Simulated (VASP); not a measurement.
# BaTiO3 in VASP: settings compared, part 2 of 2

VASP 6.6.1.

## (5) Single point, LDA+U

This run uses another cell than the first one, of 12.27 Å³/atom.

File INCAR:

```
SYSTEM = BaTiO3
PREC = Accurate
ENCUT = 600
EDIFF = 1E-6
ISMEAR = -1
SIGMA = 0.05
LREAL = .False.
LASPH = .True.
NELM = 200
ALGO = Normal
ISIF = 2
LWAVE = .False.
LCHARG = .False.
LMAXMIX = 4
LDAU = .True.
LDAUTYPE = 2
LDAUL = -1 2 -1
LDAUU = 0 1 0
LDAUJ = 0 0 0
LDAUPRINT = 1
NBANDS = 51
GGA_COMPAT = .False.
KPAR = 4
```

File KPOINTS:

```
Automatic mesh
0
Gamma
  7 7 4
  0 0 0
```

File POSCAR:

```
BaTiO3
1.0
   -3.9426143376     -0.0015727260     -0.0014881606
   -0.0016939824     -0.0018132123     -3.9446082674
   -0.0032451792     -7.8891620894     -0.0032558801
Ba Ti O
2 2 6
Direct
   -0.0037942274      0.9959617050      0.4979793035
   -0.0037983075      0.9959594804     -0.0020220465
    0.4892292648      0.4886248557      0.2443080621
    0.4892448422      0.4886314682      0.7443073972
    0.5037375275      0.0075244789      0.2519631186
    0.5037269954      0.0075159284      0.7519596175
    0.5037241791      0.5039127956      0.5037634816
    0.5037283442      0.5039145820      0.0037635302
    1.0071067735      0.5039816589      0.2519909734
    0.0070946184      0.5039730469      0.7519865525
```

Potentials or basis: VASP PAW LDA potentials, release 64 (Ba_sv, Ti_sv, O).

Started as:

```sh
> cat potpaw_LDA.64/Ba_sv/POTCAR potpaw_LDA.64/Ti_sv/POTCAR potpaw_LDA.64/O/POTCAR > POTCAR
> mpirun -np 4 vasp_std > vasp.out
```

OUTCAR:

```text
SYSTEM = BaTiO3
   PREC = Accurate
   ENCUT = 600
   EDIFF = 1E-6
   ISMEAR = -1
   LREAL = .False.
   LASPH = .True.
   NELM = 200
   ISIF = 2

 ion  position               nearest neighbor table
   1  0.996  0.996  0.498-   9 2.75   5 2.75   7 2.75   5 2.79   7 2.79   9 2.79  10 2.79   7 2.79
                             6 2.79   7 2.83   6 2.83  10 2.84   4 3.37   4 3.40   4 3.40   3 3.40
   2  0.996  0.996  0.998-  10 2.75   6 2.75   8 2.75   6 2.79   8 2.79  10 2.79   9 2.79   8 2.79
                             5 2.79   8 2.83   5 2.83   9 2.84   3 3.37   3 3.40   3 3.40   4 3.40
   3  0.489  0.489  0.244-   8 1.90   5 1.90   9 1.90   9 2.04   5 2.05   7 2.05   2 3.37   2 3.40
                             2 3.40   1 3.40   2 3.43   1 3.43   1 3.43   1 3.47
   4  0.489  0.489  0.744-   7 1.90   6 1.90  10 1.90  10 2.04   6 2.05   8 2.05   1 3.37   1 3.40
                             1 3.40   2 3.40   1 3.43   2 3.43   2 3.43   2 3.47
   5  0.504  0.008  0.252-   3 1.90   3 2.05   1 2.75   1 2.79   2 2.79   2 2.83
   6  0.504  0.008  0.752-   4 1.90   4 2.05   2 2.75   2 2.79   1 2.79   1 2.83
   7  0.504  0.504  0.504-   4 1.90   3 2.05   1 2.75   1 2.79   1 2.79   1 2.83
   8  0.504  0.504  0.004-   3 1.90   4 2.05   2 2.75   2 2.79   2 2.79   2 2.83
   9  0.007  0.504  0.252-   3 1.90   3 2.04   1 2.75   1 2.79   2 2.79   2 2.84
  10  0.007  0.504  0.752-   4 1.90   4 2.04   2 2.75   2 2.79   1 2.79   1 2.84

  LATTYP: Found a triclinic cell.
 ALAT       =     3.9446090479
 B/A-ratio  =     1.4132854811
 C/A-ratio  =     1.9999861413
 COS(alpha) =     0.0000442593
 COS(beta)  =     0.0008725478
 COS(gamma) =     0.7070003481

  Lattice vectors:

 A1 = (  -0.0016939824,  -0.0018132123,  -3.9446082674)
 A2 = (   3.9409203552,  -0.0002404863,  -3.9431201068)
 A3 = (  -0.0032451792,  -7.8891620894,  -0.0032558801)

Analysis of symmetry for initial positions (statically):
=====================================================================
 Subroutine PRICEL returns:
 Original cell was already a primitive cell.

 Routine SETGRP: Setting up the symmetry group for a
 triclinic supercell.

[... 239 lines left out ...]
  o =  0.2578  v = -0.0151 -0.0011 -0.8371  0.0161 -0.5465  0.0000  0.0000  0.0000  0.0000  0.0000      0.0000  0.0000  0.0000  0.0000  0.0000  0.0000  0.0000  0.0000  0.0000  0.0000

 number of electron      80.0000016 magnetization

 Free energy of the ion-electron system (eV)
  ---------------------------------------------------
  ext. energy  EPLUGINS =         0.00000000
  ---------------------------------------------------
  free energy    TOTEN  =       -86.88483872 eV

  energy without entropy =      -86.88483872  energy(sigma->0) =      -86.88483872

 E-fermi :   4.9322     XC(G=0): -11.9612

 val. band max:        3.8479148368   @ k =   0.4286   0.4286   0.0000
 cond. band min:       5.9713680911   @ k =   0.0000   0.0000   0.0000
 fundamental gap:      2.1234532544
 Fermi energy:         4.9322167776

 k-point     1 :       0.0000    0.0000    0.0000
  band No.  band energies     occupation
      1     -51.9510      2.00000
      2     -51.9496      2.00000
      3     -28.6627      2.00000
      4     -28.5986      2.00000
      5     -28.5976      2.00000
      6     -28.5952      2.00000
[... 1285 lines left out ...]
     50      11.6258      0.00000
     51      11.6376      0.00000

 [... further k-points ...]

------------------------ aborting loop because EDIFF is reached ----------------------------------------

  FORCE on cell =-STRESS in cart. coord.  units (eV):
  Direction    XX          YY          ZZ          XY          YZ          ZX
  --------------------------------------------------------------------------------------
  -------------------------------------------------------------------------------------
  Total        2.2550579      2.2462373      2.2435283     -0.0205316     -0.0224599     -0.0203216
  in kB       29.4475687     29.3323860     29.2970108     -0.2681109     -0.2932910     -0.2653685
  external PRESSURE =      29.3589885 kB  Pullay stress =       0.0000000 kB

 VOLUME and BASIS-vectors are now :
 -----------------------------------------------------------------------------
  energy-cutoff  :      600.00
  volume of cell :      122.69
      direct lattice vectors                 reciprocal lattice vectors
    -3.942614338 -0.001572726 -0.001488161    -0.253638890  0.000104289  0.000108875
    -0.001693982 -0.001813212 -3.944608267     0.000095647  0.000104585 -0.253510687
    -0.003245179 -7.889162089 -0.003255880     0.000050542 -0.126756219  0.000058244

 POSITION                                       TOTAL-FORCE (eV/Angst)
 -----------------------------------------------------------------------------------
     -3.93096     -3.93201     -3.93178        -0.015952     -0.017271     -0.017280
     -3.93256     -7.87658     -3.93340        -0.016045     -0.017248     -0.017318
     -1.93046     -1.92904     -1.92896        -0.096921     -0.102721     -0.102791
     -1.93215     -5.87362     -1.93061        -0.096520     -0.102455     -0.102575
     -1.98687     -1.98858     -0.03125         0.006236      0.006937      0.106196
     -1.98845     -5.93314     -0.03285         0.006140      0.006679      0.105970
     -1.98848     -3.97598     -1.99013         0.006230      0.106097      0.006902
     -1.98687     -0.03140     -1.98851         0.006358      0.106172      0.006957
     -0.02969     -1.98892     -1.98884         0.100401      0.007059      0.007016
     -0.03127     -5.93347     -1.99044         0.100072      0.006752      0.006924
 -----------------------------------------------------------------------------------
    total drift:                               -0.001349     -0.001216     -0.001217

  FREE ENERGIE OF THE ION-ELECTRON SYSTEM (eV)
  ---------------------------------------------------
  free  energy   TOTEN  =       -86.8848387172 eV

  energy  without entropy=      -86.8848387171  energy(sigma->0) =      -86.88483872
```

OSZICAR:

```text
N       E                     dE             d eps       ncg     rms          rms(c)
DAV:   1     0.107016519306E+04    0.10702E+04   -0.43582E+04 10098   0.190E+03
DAV:   2     0.604089155862E+02   -0.10098E+04   -0.94694E+03 10977   0.525E+02
DAV:   3    -0.976336078334E+02   -0.15804E+03   -0.15322E+03 13343   0.193E+02
DAV:   4    -0.107753881140E+03   -0.10120E+02   -0.10097E+02 15417   0.462E+01
DAV:   5    -0.108196145592E+03   -0.44226E+00   -0.44200E+00 14069   0.824E+00    0.346E+01
DAV:   6    -0.867649769161E+02    0.21431E+02   -0.11117E+02 15079   0.756E+01    0.142E+01
DAV:   7    -0.871846587729E+02   -0.41968E+00   -0.19789E+01 14390   0.240E+01    0.952E+00
DAV:   8    -0.869653298086E+02    0.21933E+00   -0.28619E+00 14644   0.129E+01    0.343E+00
DAV:   9    -0.868894301316E+02    0.75900E-01   -0.63968E-01 14333   0.607E+00    0.133E+00
DAV:  10    -0.869197018624E+02   -0.30272E-01   -0.27326E-01 12425   0.262E+00    0.166E+00
DAV:  11    -0.868858400897E+02    0.33862E-01   -0.11847E-01 14437   0.282E+00    0.341E-01
DAV:  12    -0.868853229640E+02    0.51713E-03   -0.86598E-03 12099   0.584E-01    0.179E-01
DAV:  13    -0.868848255704E+02    0.49739E-03   -0.23329E-03 15209   0.324E-01    0.565E-02
DAV:  14    -0.868848404558E+02   -0.14885E-04   -0.30275E-04 13257   0.117E-01    0.283E-02
DAV:  15    -0.868848458291E+02   -0.53732E-05   -0.30093E-05 16016   0.447E-02    0.220E-02
DAV:  16    -0.868848414756E+02    0.43535E-05   -0.44136E-06 11917   0.160E-02    0.143E-02
DAV:  17    -0.868848386516E+02    0.28240E-05   -0.11479E-05 12177   0.164E-02    0.162E-03
DAV:  18    -0.868848387172E+02   -0.65666E-07   -0.76159E-07  5709   0.611E-03
   1 F= -.86884839E+02 E0= -.86884839E+02  d E =-.140447E-09
```

stdout:

```text
POSCAR found type information on POSCAR BaTiO
 POSCAR found :  3 types and      10 ions
 scaLAPACK will be used
 LDA part: xc-table for (Slater(with rela. corr.)+CA(PZ))
 , standard interpolation
 POSCAR, INCAR and KPOINTS ok, starting setup
 FFT: planning ... GRIDC
 FFT: planning ... GRID_SOFT
 FFT: planning ... GRID
 WAVECAR not read
 entering main loop
```

It took 5.4 min on 4 MPI ranks of Oxide Virtual Turin-like, shared host; peak memory 0.63 GiB.

What came out:

- Free energy: -86.8848 eV
- Pressure: 2.9 GPa
- Largest force: 0.175 eV/Å
- Band gap on the k mesh: 2.12 eV

Forces on the atoms (eV/Å):
```
Ba  -0.016 -0.017 -0.017
Ba  -0.016 -0.017 -0.017
Ti  -0.097 -0.103 -0.103
Ti  -0.097 -0.102 -0.103
O    0.006  0.007  0.106
O    0.006  0.007  0.106
O    0.006  0.106  0.007
O    0.006  0.106  0.007
O    0.100  0.007  0.007
O    0.100  0.007  0.007
```

Levels at points of the mesh, in eV from the valence-band top:
| k point | band 36 | band 37 | band 38 | band 39 | band 40 | band 41 | band 42 | band 43 | band 44 | band 45 |
| --- | --- | --- | --- | --- | --- | --- | --- | --- | --- | --- |
| (0.00, 0.00, 0.00) | -0.79 | -0.73 | -0.24 | -0.17 | -0.16 | 2.12 | 2.13 | 2.20 | 2.32 | 3.92 |
| (0.00, 0.00, 0.50) | -1.21 | -0.51 | -0.51 | -0.48 | -0.48 | 2.23 | 2.23 | 3.07 | 3.07 | 3.11 |

Eigenvalues of the final occupation matrices:
```tsv
site	spin	trace	eigenvalues
site 3 d	1	0.90	0.13 0.13 0.13 0.26 0.26
site 3 d	2	0.90	0.13 0.13 0.13 0.26 0.26
site 4 d	1	0.90	0.13 0.13 0.13 0.26 0.26
site 4 d	2	0.90	0.13 0.13 0.13 0.26 0.26
```

Caveat: spin-orbit coupling is left out, which moves the levels of the heavy elements. A k mesh can miss the band edges.

## (6) Summary

| level | potentials or basis | U | cell | cutoff (eV) | gap on the mesh (eV) | pressure (GPa) | largest force (eV/Å) |
| --- | --- | --- | --- | --- | --- | --- | --- |
| PBEsol | VASP PAW PBE potentials, release 64 (Ba_sv, Ti_sv, O) | - | a = 3.987, b = 3.990, c = 7.979 Å, angles 89.9°, 10 atoms, atomic positions A | 520 | 2.29 | 2.0 | 0.06 |
| LDA+U | VASP PAW LDA potentials, release 64 (Ba_sv, Ti_sv, O) | Ti d U = 4.0 eV | a = 3.944, b = 3.944, c = 7.889 Å, 10 atoms, atomic positions B | 600 | 2.25 | 4.6 | 0.01 |
| PBEsol+U | VASP PAW PBE potentials, release 64 (Ba_sv, Ti_sv, O) | Ti d U = 1.0 eV | a = 3.985, b = 3.989, c = 7.977 Å, angles 89.9°, 10 atoms, atomic positions C | 520 | 2.30 | 2.5 | 0.18 |
| LDA+U | VASP PAW LDA potentials, release 64 (Ba_sv, Ti_sv, O) | Ti d U = 1.0 eV | a = 3.943, b = 3.945, c = 7.889 Å, 10 atoms, atomic positions D | 600 | 2.12 | 2.9 | 0.17 |

Alike in all rows: task single point; no spin polarisation; k mesh 7 × 7 × 4; smearing fermi-dirac 0.05 eV.

Caveats: spin-orbit coupling is left out, which moves the levels of the heavy elements; the PAW data sets were made with another functional, which shifts forces and pressure a little (at least some runs); the cell stands under pressure (at least some runs).

Total energies depend on the potentials used, so only differences within one code and one set of settings carry meaning.
